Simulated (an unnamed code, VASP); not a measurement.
## One calculation of Ca, two programs

The input INCAR:

```
SYSTEM = Ca
ALGO = Normal ; EDIFF = 1E-6
ENCUT = 520 ; GGA = PE
ISIF = 2 ; ISMEAR = -1
LASPH = .True. ; LCHARG = .True.
LELF = .True. ; LREAL = .False.
LVHAR = .True. ; LWAVE = .False.
NBANDS = 17 ; NELM = 100
PREC = Accurate ; SIGMA = 0.1
```

Contents of KPOINTS:

```
k-points
0
Gamma
  11 11 6
  0 0 0
```

POSCAR

```
Ca
1.0
    3.9574373189      0.0000000000      0.0000000000
   -1.9787186594      3.4272412520      0.0000000000
    0.0000000000      0.0000000000      6.5059667429
Ca
2
Direct
    0.3333333333      0.6666666667      0.2500000000
    0.6666666667      0.3333333333      0.7500000000
```

Input for the unnamed code:

```yaml
crystal:
  lattice:
    - [3.9574373189, 0.0, 0.0]
    - [-1.9787186594, 3.427241252, 0.0]
    - [0.0, 0.0, 6.5059667429]
  atoms:
    - { symbol: Ca, position: [0.3333333333, 0.6666666667, 0.25] }
    - { symbol: Ca, position: [0.6666666667, 0.3333333333, 0.75] }
hamiltonian:
  xc: pbe
  pseudopotentials:
    kind: paw
    paw:
      Ca: "pseudopotentials/Ca.paw"
basis:
  ecutwfc: 420
  fft_grid_basis: typed
kpoints:
  mp_grid: { grid: [11, 11, 6], shift: [0, 0, 0] }
magnetization:
  spin_polarized: false
scf:
  occupations: { method: fermi_dirac, width: 0.1 }
  lower_state_search: "off"
output:
  stress: true
```

Alike in both runs: task single point; functional PBE; k mesh 11 × 11 × 6; occupations fermi-dirac, width 0.1 eV; no spin polarisation.

|  | VASP | unnamed code |
| --- | --- | --- |
| version | VASP 6.6.1 | unnamed code |
| potentials or method | VASP PAW PBE potentials, release 64 (Ca_sv) | plane waves (420 eV) with PAW, scalar-relativistic |
| plane-wave cutoff (eV) | 520 | 420 |
| valence electrons in the cell | 20 | 20 |

The unnamed code gave:

```
pressure (GPa)                                                : -0.6
traceless stress, the component that is largest in VASP (GPa) : -0.07
```

Problem. Which values does VASP return?

Solution. Pressure (GPa): -0.6; traceless stress, the component that is largest in VASP (GPa): -0.06.

Run times:

|  | unnamed code | VASP |
| --- | --- | --- |
| wall time | 6.1 s | not given |
| run on | 1 thread | 1 core |
| processor | Intel Xeon Platinum 8259CL (Skylake/Cascade Lake) | Intel Xeon 6975P-C (Granite Rapids) |
| launch command | `dft run input.yaml --threads 1 --pin off --max-ram 3584MiB --backend cpu --events-out ev --progress --plain --runs-dir out` | `mpirun -np 1 vasp_std > vasp.out` |

Each run was timed once on a host shared with other jobs, which can slow it. A run may also have computed things that aren't shown. The unnamed code was a development build. These times show the scale of the cost.
